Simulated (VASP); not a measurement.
# SiC (F-43m) in VASP: notebook

Runs on SiC. Level: PBE. Tasks: single point, relaxation of cell and atoms.

All numbers are computed with VASP 6.6.1; they aren't measurements. Logs are shortened: lines on timing, memory, paths and dates and some standing lists are left out, and cuts for length are marked.

**1. The cell of the first run**

Symmetry: F-43m, No. 216, cubic system. The conventional cell has a = 3.821 Å, b = 3.821 Å, c = 3.821 Å, α = 90.00°, β = 90.00°, γ = 90.00°. Si (site symmetry -43m) has 4 C at 1.65 Å within 2.2 Å. Within 2.2 Å of C (site symmetry -43m) lie 4 Si at 1.65 Å.

**2. Single point, PBE**

Input file INCAR:

```
SYSTEM = SiC
PREC = Accurate
ENCUT = 600
EDIFF = 1E-6
ISMEAR = 0
SIGMA = 0.02
LREAL = .False.
LASPH = .True.
NELM = 120
ALGO = Normal
ISIF = 2
LWAVE = .False.
LCHARG = .True.
GGA = PE
LELF = .True.
LVHAR = .True.
NBANDS = 11
GGA_COMPAT = .False.
```

Input file KPOINTS:

```
Automatic mesh
0
Gamma
  16 16 16
  0 0 0
```

Input file POSCAR:

```
SiC
1.0
    0.0000000000      1.9106665401      1.9106665401
    1.9106665401      0.0000000000      1.9106665401
    1.9106665401      1.9106665401      0.0000000000
Si C
1 1
Direct
    0.0000000000      0.0000000000      0.0000000000
    0.2500000000      0.2500000000      0.2500000000
```

Potentials or basis: VASP PAW PBE potentials, release 64 (Si, C).

On the command line:

```
$ cat potpaw_PBE.64/Si/POTCAR potpaw_PBE.64/C/POTCAR > POTCAR
$ mpirun -np 1 vasp_std > vasp.out
```

OUTCAR:

```text
SYSTEM = SiC
   PREC = Accurate
   ENCUT = 600
   EDIFF = 1E-6
   ISMEAR = 0
   LREAL = .False.
   LASPH = .True.
   NELM = 120
   ISIF = 2
   GGA = PE

 ion  position               nearest neighbor table
   1  0.000  0.000  0.000-   2 1.65   2 1.65   2 1.65   2 1.65
   2  0.250  0.250  0.250-   1 1.65   1 1.65   1 1.65   1 1.65

  LATTYP: Found a face centered cubic cell.
 ALAT       =     3.8213330802

  Lattice vectors:

 A1 = (   0.0000000000,   1.9106665401,   1.9106665401)
 A2 = (   1.9106665401,   0.0000000000,   1.9106665401)
 A3 = (   1.9106665401,   1.9106665401,   0.0000000000)

Analysis of symmetry for initial positions (statically):
=====================================================================
 Subroutine PRICEL returns:
 Original cell was already a primitive cell.

 Routine SETGRP: Setting up the symmetry group for a
 face centered cubic supercell.

 Subroutine GETGRP returns: Found 24 space group operations
 (whereof 24 operations were pure point group operations)
 out of a pool of 48 trial point group operations.

The static configuration has the point symmetry T_d .

Analysis of symmetry for dynamics (positions and initial velocities):
=====================================================================
 Subroutine PRICEL returns:
 Original cell was already a primitive cell.

 Routine SETGRP: Setting up the symmetry group for a
 face centered cubic supercell.

 Subroutine GETGRP returns: Found 24 space group operations
 (whereof 24 operations were pure point group operations)
 out of a pool of 48 trial point group operations.

The dynamic configuration has the point symmetry T_d .

 Subroutine INISYM returns: Found 24 space group operations
 (whereof 24 operations are pure point group operations),
 and found     1 'primitive' translations

----------------------------------------------------------------------------------------

                                     Primitive cell

  volume of cell :      13.9503

  direct lattice vectors                    reciprocal lattice vectors
     0.000000000  1.910666540  1.910666540    -0.261688782  0.261688782  0.261688782
     1.910666540  0.000000000  1.910666540     0.261688782 -0.261688782  0.261688782
     1.910666540  1.910666540  0.000000000     0.261688782  0.261688782 -0.261688782

  length of vectors
     2.702090534  2.702090534  2.702090534     0.453258266  0.453258266  0.453258266

  position of ions in fractional coordinates (direct lattice)
     0.000000000  0.000000000  0.000000000
     0.250000000  0.250000000  0.250000000

  ion indices of the primitive-cell ions
   primitive index   ion index
                 1           1
                 2           2

----------------------------------------------------------------------------------------

 KPOINTS: Automatic mesh

Automatic generation of k-mesh.
 Grid dimensions read from file:
 generate k-points for:   16   16   16

 Generating k-lattice:

  Cartesian coordinates                     Fractional coordinates (reciprocal lattice)
    -0.016355549  0.016355549  0.016355549     0.062500000  0.000000000  0.000000000
     0.016355549 -0.016355549  0.016355549     0.000000000  0.062500000  0.000000000
     0.016355549  0.016355549 -0.016355549     0.000000000  0.000000000  0.062500000

  Length of vectors
     0.028328642  0.028328642  0.028328642

  Shift w.r.t. Gamma in fractional coordinates (k-lattice)
     0.000000000  0.000000000  0.000000000

 Subroutine IBZKPT returns following result:
 ===========================================

 Found    145 irreducible k-points:

 Following reciprocal coordinates:
            Coordinates               Weight
  0.000000  0.000000  0.000000      1.000000
  0.062500  0.000000  0.000000      8.000000
  0.125000  0.000000  0.000000      8.000000
  0.187500  0.000000  0.000000      8.000000
  0.250000  0.000000  0.000000      8.000000
  0.312500  0.000000  0.000000      8.000000
[... 16 lines left out ...]
 -0.125000  0.062500  0.000000     24.000000
 -0.062500  0.062500  0.000000     12.000000
 [... further k-points ...]
   k-points           NKPTS =    145   k-points in BZ     NKDIM =    145   number of bands    NBANDS=     11
   number of dos      NEDOS =    301   number of ions     NIONS =      2
   total plane-waves  NPLWV =  13824
   dimension x,y,z NGX =    24 NGY =   24 NGZ =   24
   dimension x,y,z NGXF=    48 NGYF=   48 NGZF=   48
   ions per type =               1   1
   NGX,Y,Z   is equivalent  to a cutoff of  14.77, 14.77, 14.77 a.u.
   NGXF,Y,Z  is equivalent  to a cutoff of  29.53, 29.53, 29.53 a.u.
 SYSTEM =  SiC
   PREC   = accura    normal or accurate (medium, high low for compatibility)
   ISTART =      0    job   : 0-new  1-cont  2-samecut
   ICHARG =      2    charge: 1-file 2-atom 10-const
   ISPIN  =      1    spin polarized calculation?
   LNONCOLLINEAR =      F non collinear calculations
   LSORBIT =      F    spin-orbit coupling
   LASPH  =      T    aspherical Exc in radial PAW
   ENCUT  =  600.0 eV  44.10 Ry    6.64 a.u.   5.40  5.40  5.40*2*pi/ulx,y,z
   NELM   =    120;   NELMIN=  2; NELMDL= -5     # of ELM steps
   EDIFF  = 0.1E-05   stopping-criterion for ELM
   LREAL  =      F    real-space projection
   EDIFFG = 0.1E-04   stopping-criterion for IOM
   NSW    =      0    number of steps for IOM
   IBRION =     -1    ionic relax: 0-MD 1-quasi-New 2-CG
   NFREE  =      0    steps in history (QN), initial steepest desc. (CG)
   ISIF   =      2    stress and relaxation
   ISYM   =      2    0-nonsym 1-usesym 2-fastsym
   POTIM  = 0.5000    time-step for ionic-motion
   TEBEG  =    0.0;   TEEND  =   0.0 temperature during run
   PSTRESS=    0.0 pullay stress
   NELECT =       8.0000    total number of electrons
   NUPDOWN=      -1.0000    fix difference up-down
   EMIN   =  10.00;   EMAX   =-10.00  energy-range for DOS
   EFERMI =   0.00;   METHOD = LEGACY
   ISMEAR =     0;   SIGMA  =   0.02  broadening in eV -4-tet -1-fermi 0-gaus
   EFERMI_NEDOS =   21; number of points for ismear=-14 and -15
   IALGO  =     38    algorithm
   IMIX   =      4    mixing-type and parameters
     AMIX     =   0.40;   BMIX     =  1.00
     AMIX_MAG =   1.60;   BMIX_MAG =  1.00
  volume/ion in A,a.u.               =       6.98        47.07
  Fermi-wavevector in a.u.,A,eV,Ry     =   1.360118  2.570250 25.169704  1.849921
  Thomas-Fermi vector in A             =   2.486808
   LORBIT       =      0    0 simple, 1 ext, 2 COOP (PROOUT), +10 PAW based schemes
   GGA     = PE    functional components
   LHFCALC =     F    Hartree Fock is set to
   AEXX    =    0.0000 exact exchange contribution
   IVDW    =     0    specifies the selected vdW correction
   LEPSILON=     F    determine dielectric tensor
   LRPA    =     F    only Hartree local field effects (RPA)
 non-spin polarized calculation
 Gauss-broadening in eV      SIGMA  =   0.02
  energy-cutoff  :      600.00
  volume of cell :       13.95
 maximum number of plane-waves:       483
 NGX is ok and might be reduce to    24

 number of electron       8.0000000 magnetization

 Free energy of the ion-electron system (eV)
  ---------------------------------------------------
  ext. energy  EPLUGINS =         0.00000000
  ---------------------------------------------------
  free energy    TOTEN  =       -12.07575195 eV

  energy without entropy =      -12.07575195  energy(sigma->0) =      -12.07575195

 E-fermi :  13.3533     XC(G=0): -13.1676

 val. band max:       13.1860925675   @ k =  -0.0625   0.0625   0.0000
 cond. band min:      14.0698544704   @ k =   0.5000   0.5000   0.0000
 fundamental gap:      0.8837619029
 Fermi energy:        13.3532570582

 k-point     1 :       0.0000    0.0000    0.0000
  band No.  band energies     occupation
      1      -5.6408      2.00000
      2      13.1724      2.00000
      3      13.1724      2.00000
      4      13.1724      2.00000
      5      23.8616      0.00000
      6      23.8616      0.00000
      7      23.8616      0.00000
      8      24.2617      0.00000
      9      30.3155      0.00000
     10      30.3155      0.00000
     11      34.0912      0.00000

 k-point     2 :       0.0625    0.0000    0.0000
  band No.  band energies     occupation
      1      -5.5381      2.00000
      2      12.7200      2.00000
      3      13.1184      2.00000
      4      13.1184      2.00000
      5      23.6878      0.00000
      6      23.9954      0.00000
      7      23.9954      0.00000
      8      24.6441      0.00000
      9      29.6373      0.00000
     10      29.6373      0.00000
     11      33.5731      0.00000

 k-point     3 :       0.1250    0.0000    0.0000
  band No.  band energies     occupation
      1      -5.2306      2.00000
      2      11.5306      2.00000
      3      12.9727      2.00000
      4      12.9727      2.00000
      5      23.4376      0.00000
      6      24.2818      0.00000
      7      24.2818      0.00000
      8      25.3500      0.00000
      9      28.6322      0.00000
     10      28.6322      0.00000
     11      32.8819      0.00000

 k-point     4 :       0.1875    0.0000    0.0000
  band No.  band energies     occupation
      1      -4.7220      2.00000
      2       9.9140      2.00000
      3      12.7739      2.00000
      4      12.7739      2.00000
      5      23.1770      0.00000
      6      24.3356      0.00000
      7      24.3356      0.00000
      8      25.9733      0.00000
      9      28.2852      0.00000
     10      28.2852      0.00000
     11      32.5610      0.00000
[... 239 lines left out ...]
 k-point    22 :      -0.1875    0.0625    0.0000
  band No.  band energies     occupation
      1      -4.4190      2.00000
      2       9.3475      2.00000
      3      12.0222      2.00000
      4      12.9719      2.00000
      5      23.1072      0.00000
      6      24.0915      0.00000
      7      24.4261      0.00000
      8      25.9109      0.00000
      9      27.2331      0.00000
     10      29.9194      0.00000
     11      33.2203      0.00000

 k-point    23 :      -0.1250    0.0625    0.0000
  band No.  band energies     occupation
      1      -4.9925      2.00000
      2      10.9913      2.00000
      3      12.3136      2.00000
      4      13.1300      2.00000
      5      23.3393      0.00000
      6      24.2336      0.00000
      7      24.6385      0.00000
      8      25.4727      0.00000
      9      27.3002      0.00000
     10      29.4395      0.00000
     11      33.5399      0.00000

 k-point    24 :      -0.0625    0.0625    0.0000
  band No.  band energies     occupation
      1      -5.3671      2.00000
      2      12.2129      2.00000
      3      12.6933      2.00000
      4      13.1861      2.00000
      5      23.5114      0.00000
      6      24.0431      0.00000
      7      24.3605      0.00000
      8      25.0429      0.00000
      9      28.3078      0.00000
     10      29.6233      0.00000
     11      34.0743      0.00000

 [... further k-points ...]

------------------------ aborting loop because EDIFF is reached ----------------------------------------

  FORCE on cell =-STRESS in cart. coord.  units (eV):
  Direction    XX          YY          ZZ          XY          YZ          ZX
  --------------------------------------------------------------------------------------
  -------------------------------------------------------------------------------------
  Total       16.3108093     16.3108093     16.3108093      0.0000000      0.0000000      0.0000000
  in kB     1873.2744180   1873.2744180   1873.2744180      0.0000000      0.0000000      0.0000000
  external PRESSURE =    1873.2744180 kB  Pullay stress =       0.0000000 kB

 VOLUME and BASIS-vectors are now :
 -----------------------------------------------------------------------------
  energy-cutoff  :      600.00
  volume of cell :       13.95
      direct lattice vectors                 reciprocal lattice vectors
     0.000000000  1.910666540  1.910666540    -0.261688782  0.261688782  0.261688782
     1.910666540  0.000000000  1.910666540     0.261688782 -0.261688782  0.261688782
     1.910666540  1.910666540  0.000000000     0.261688782  0.261688782 -0.261688782

 POSITION                                       TOTAL-FORCE (eV/Angst)
 -----------------------------------------------------------------------------------
      0.00000      0.00000      0.00000         0.000000      0.000000      0.000000
      0.95533      0.95533      0.95533        -0.000000     -0.000000     -0.000000
 -----------------------------------------------------------------------------------
    total drift:                               -0.000000     -0.000000     -0.000000

  FREE ENERGIE OF THE ION-ELECTRON SYSTEM (eV)
  ---------------------------------------------------
  free  energy   TOTEN  =       -12.0757519521 eV

  energy  without entropy=      -12.0757519521  energy(sigma->0) =      -12.07575195
```

It took 18 s on 1 thread of Intel Xeon 8481C, shared host; peak memory 0.15 GiB.

Results:

```yaml
Free_energy: -12.0758 eV
Pressure: 187.3 GPa
Band_gap_on_the_k_mesh: 0.88 eV (least direct gap 4.79 eV)
```

Caveat: the cell stands under pressure.

(Part 1 of 2 ends here.)
